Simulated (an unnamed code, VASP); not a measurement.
ReCl in VASP and in the unnamed code

```
CELL_PARAMETERS angstrom
0.00000 2.73420 2.73420
2.73420 0.00000 2.73420
2.73420 2.73420 0.00000
ATOMIC_POSITIONS crystal
Re 0.00000 0.00000 0.00000
Cl 0.50000 0.50000 0.50000
```

Alike in both runs: task single point; functional PBE; k mesh 6 × 6 × 6; occupations gaussian, width 0.1 eV; collinear spin.

|  | VASP | unnamed code |
| --- | --- | --- |
| version | VASP 6.6.1 | unnamed code |
| potentials or method | VASP PAW PBE potentials, release 64 (Re, Cl) | scalar-relativistic, plane waves, PAW |
| plane-wave cutoff (eV) | 520 | 420 |
| valence electrons in the cell | 14 | 22 |

```csv
,VASP,unnamed code,unnamed code less VASP
gap on the k mesh at the Fermi level (eV),none,none,-
pressure (GPa),-9.6,-9.7,-0.16
net moment per atom (μB),1.40,1.40,+0.002
size of the moment on the site where the two differ most (μB),2.52,2.19,-0.332
```

Site moments also hang on the region over which each program counts them. A gap of «none» marks a metal or a gap that the smearing closes. With one functional, cell and mesh, what is left measures potentials, basis and numerics. VASP's potentials hold 14 valence electrons a cell and the unnamed code's 22, so a difference there can come from the potentials and not from the codes.

Neither program's run includes spin-orbit coupling.

Time and hardware:

|  | VASP | unnamed code |
| --- | --- | --- |
| wall time | not given | 2.2 s |
| run on | 1 core | 1 thread |
| processor | Intel Xeon 6975P-C (Granite Rapids) | Arm Neoverse V1 |
| launch command | `mpirun -np 1 vasp_std > vasp.out` | `dft run input.yaml --threads 1 --pin off --max-ram 2560MiB --backend cpu --events-out ev --progress --plain --runs-dir out` |

Each time is that of a single run on a host shared with other jobs, which can slow it. A time includes anything else that the run computed. The unnamed code was a development build.
